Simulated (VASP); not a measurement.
# LiF (P6_3/mmc) in VASP: a series of runs, part 2 of 2

VASP 6.6.1. The steps go on from the part before.

### 3 Single point, r2SCAN (uniaxial z strain -4.9%)

POSCAR

```
LiF
1.0
    3.2800798842      0.0000000000      0.0000000000
   -1.6400399421      2.8406325061      0.0000000000
    0.0000000000      0.0000000000      3.8044155561
Li F
2 2
Direct
    0.3333333333      0.6666666667      0.2500000000
    0.6666666667      0.3333333333      0.7500000000
    0.6666666667      0.3333333333      0.2500000000
    0.3333333333      0.6666666667      0.7500000000
```

INCAR.step1

```
SYSTEM = LiF
  PREC = Accurate
  ENCUT = 520
  ISMEAR = 0
  SIGMA = 0.01
  LREAL = .FALSE.
  LASPH = .TRUE.
  NELM = 80
  NBANDS = 18
  GGA = PE
  ALGO = Normal
  EDIFF = 1E-4
  LWAVE = .TRUE.
  LCHARG = .FALSE.
```

INCAR.step2

```
SYSTEM = LiF
  PREC = Accurate
  ENCUT = 520
  EDIFF = 1E-6
  ISMEAR = 0
  SIGMA = 0.01
  LREAL = .FALSE.
  LASPH = .TRUE.
  NELM = 80
  ALGO = Normal
  ISIF = 2
  LWAVE = .FALSE.
  LCHARG = .TRUE.
  METAGGA = R2SCAN
  LMIXTAU = .TRUE.
  LELF = .TRUE.
  LVHAR = .TRUE.
  NBANDS = 18
  ISTART = 1
```

KPOINTS

```
regular mesh
0
G
  12 12 6
  0 0 0
```

Potentials or basis: VASP PAW PBE potentials, release 64 (Li_sv, F).

Started as:

```sh
> cat potpaw_PBE.64/Li_sv/POTCAR potpaw_PBE.64/F/POTCAR > POTCAR
> cp INCAR.step1 INCAR
> mpirun -np 1 vasp_std > vasp.out
> cp INCAR.step2 INCAR
> mpirun -np 1 vasp_std > vasp.out
```

OUTCAR:

```text
SYSTEM = LiF
   PREC = Accurate
   ENCUT = 520
   EDIFF = 1E-6
   ISMEAR = 0
   LREAL = .FALSE.
   LASPH = .TRUE.
   NELM = 80
   ISIF = 2
   METAGGA = R2SCAN
   ISTART = 1

 ion  position               nearest neighbor table
   1  0.333  0.667  0.250-   3 1.89   3 1.89   3 1.89   4 1.90   4 1.90
   2  0.667  0.333  0.750-   4 1.89   4 1.89   4 1.89   3 1.90   3 1.90
   3  0.667  0.333  0.250-   1 1.89   1 1.89   1 1.89   2 1.90   2 1.90
   4  0.333  0.667  0.750-   2 1.89   2 1.89   2 1.89   1 1.90   1 1.90

  LATTYP: Found a hexagonal cell.
 ALAT       =     3.2800798842
 C/A-ratio  =     1.1598545433

  Lattice vectors:

 A1 = (   3.2800798842,   0.0000000000,   0.0000000000)
 A2 = (  -1.6400399421,   2.8406325061,   0.0000000000)
 A3 = (   0.0000000000,   0.0000000000,   3.8044155561)

Analysis of symmetry for initial positions (statically):
=====================================================================
 Subroutine PRICEL returns:
 Original cell was already a primitive cell.

 Routine SETGRP: Setting up the symmetry group for a
 hexagonal supercell.

 Subroutine GETGRP returns: Found 24 space group operations
 (whereof 12 operations were pure point group operations)
 out of a pool of 24 trial point group operations.

The static configuration has the point symmetry D_3d.
 The point group associated with its full space group is D_6h.

Analysis of symmetry for dynamics (positions and initial velocities):
=====================================================================
 Subroutine PRICEL returns:
 Original cell was already a primitive cell.

 Routine SETGRP: Setting up the symmetry group for a
 hexagonal supercell.

 Subroutine GETGRP returns: Found 24 space group operations
 (whereof 12 operations were pure point group operations)
 out of a pool of 24 trial point group operations.

[... 121 lines left out ...]
   EFERMI_NEDOS =   21; number of points for ismear=-14 and -15
   IALGO  =     38    algorithm
   IMIX   =      4    mixing-type and parameters
     AMIX     =   0.40;   BMIX     =  1.00
     AMIX_MAG =   1.60;   BMIX_MAG =  1.00
  volume/ion in A,a.u.               =       8.86        59.80
  Fermi-wavevector in a.u.,A,eV,Ry     =   1.352765  2.556355 24.898296  1.829973
  Thomas-Fermi vector in A             =   2.480076
   LORBIT       =      0    0 simple, 1 ext, 2 COOP (PROOUT), +10 PAW based schemes
   METAGGA = R2SCAN    functional components
   LHFCALC =     F    Hartree Fock is set to
   AEXX    =    0.0000 exact exchange contribution
   IVDW    =     0    specifies the selected vdW correction
   LEPSILON=     F    determine dielectric tensor
   LRPA    =     F    only Hartree local field effects (RPA)
 non-spin polarized calculation
 Gauss-broadening in eV      SIGMA  =   0.01
  energy-cutoff  :      520.00
  volume of cell :       35.45
 maximum number of plane-waves:       984
   NGX = 13   NGY = 13   NGZ = 15

 number of electron      20.0000011 magnetization

 Free energy of the ion-electron system (eV)
  ---------------------------------------------------
  ext. energy  EPLUGINS =         0.00000000
  ---------------------------------------------------
  free energy    TOTEN  =       -23.65787258 eV

  energy without entropy =      -23.65787258  energy(sigma->0) =      -23.65787258

 E-fermi :  -1.9957     XC(G=0):  -9.9284

 val. band max:       -2.2125835592   @ k =   0.0000   0.0000   0.0000
 cond. band min:       6.7415645397   @ k =   0.0000   0.0000   0.0000
 fundamental gap:      8.9541480990
 Fermi energy:        -1.9956753069

 k-point     1 :       0.0000    0.0000    0.0000
  band No.  band energies     occupation
      1     -44.0001      2.00000
      2     -43.8907      2.00000
      3     -23.2975      2.00000
      4     -22.5478      2.00000
      5      -5.2163      2.00000
      6      -3.5786      2.00000
[... 481 lines left out ...]
      5      -4.6048      2.00000
      6      -3.9601      2.00000
[... 10 lines left out ...]
     17      18.8661      0.00000
     18      19.6831      0.00000

 [... further k-points ...]

------------------------ aborting loop because EDIFF is reached ----------------------------------------

  FORCE on cell =-STRESS in cart. coord.  units (eV):
  Direction    XX          YY          ZZ          XY          YZ          ZX
  --------------------------------------------------------------------------------------
  -------------------------------------------------------------------------------------
  Total        0.3752888      0.3752888      1.6240334      0.0000000     -0.0000000      0.0000000
  in kB       16.9624587     16.9624587     73.4037292      0.0000000     -0.0000000      0.0000000
  external PRESSURE =      35.7762155 kB  Pullay stress =       0.0000000 kB

 VOLUME and BASIS-vectors are now :
 -----------------------------------------------------------------------------
  energy-cutoff  :      520.00
  volume of cell :       35.45
      direct lattice vectors                 reciprocal lattice vectors
     3.280079884  0.000000000  0.000000000     0.304870624  0.176017137  0.000000000
    -1.640039942  2.840632506  0.000000000     0.000000000  0.352034273  0.000000000
     0.000000000  0.000000000  3.804415556     0.000000000  0.000000000  0.262852463

 POSITION                                       TOTAL-FORCE (eV/Angst)
 -----------------------------------------------------------------------------------
     -0.00000      1.89376      0.95110        -0.000000      0.000000     -0.000000
      1.64004      0.94688      2.85331         0.000000     -0.000000     -0.000000
      1.64004      0.94688      0.95110         0.000000      0.000000      0.000000
     -0.00000      1.89376      2.85331        -0.000000      0.000000     -0.000000
 -----------------------------------------------------------------------------------
    total drift:                               -0.000000     -0.000000      0.000000

  FREE ENERGIE OF THE ION-ELECTRON SYSTEM (eV)
  ---------------------------------------------------
  free  energy   TOTEN  =       -23.6578725828 eV

  energy  without entropy=      -23.6578725828  energy(sigma->0) =      -23.65787258
```

OSZICAR.step1:

```text
N       E                     dE             d eps       ncg     rms          rms(c)
DAV:   1     0.120122664873E+03    0.12012E+03   -0.11097E+04  2752   0.122E+03
DAV:   2    -0.105338126841E+02   -0.13066E+03   -0.12775E+03  3214   0.303E+02
DAV:   3    -0.205212256292E+02   -0.99874E+01   -0.99269E+01  5064   0.618E+01
DAV:   4    -0.205991919150E+02   -0.77966E-01   -0.77884E-01  3380   0.704E+00
DAV:   5    -0.206000007248E+02   -0.80881E-03   -0.80837E-03  3374   0.575E-01    0.719E+00
DAV:   6    -0.191466348287E+02    0.14534E+01   -0.36022E+00  2914   0.148E+01    0.213E+00
DAV:   7    -0.191513986642E+02   -0.47638E-02   -0.99886E-02  3282   0.231E+00    0.143E+00
DAV:   8    -0.191769640006E+02   -0.25565E-01   -0.51930E-02  3012   0.219E+00    0.353E-01
DAV:   9    -0.191761766837E+02    0.78732E-03   -0.50735E-03  3716   0.637E-01    0.105E-01
DAV:  10    -0.191771481908E+02   -0.97151E-03   -0.14156E-03  2888   0.260E-01    0.568E-02
DAV:  11    -0.191771248119E+02    0.23379E-04   -0.64874E-05  2758   0.736E-02
   1 F= -.19177125E+02 E0= -.19177125E+02  d E =-.116010E-50
```

Wall time 78 s (1 thread of Intel Xeon Platinum 8488C (Sapphire Rapids), shared host); peak memory 0.17 GiB.

What came out:

- Free energy: -23.6579 eV
- Band gap on the k mesh: 8.95 eV

Caveat: the cell differs from its parent crystal (uniaxial z strain -4.9%); the cutoff is under 1.25 times the usual one of these potentials, so pressure, stress and relaxed cells hold a basis-set (Pulay) error; the PAW data sets were made with another functional, which shifts forces and pressure a little.
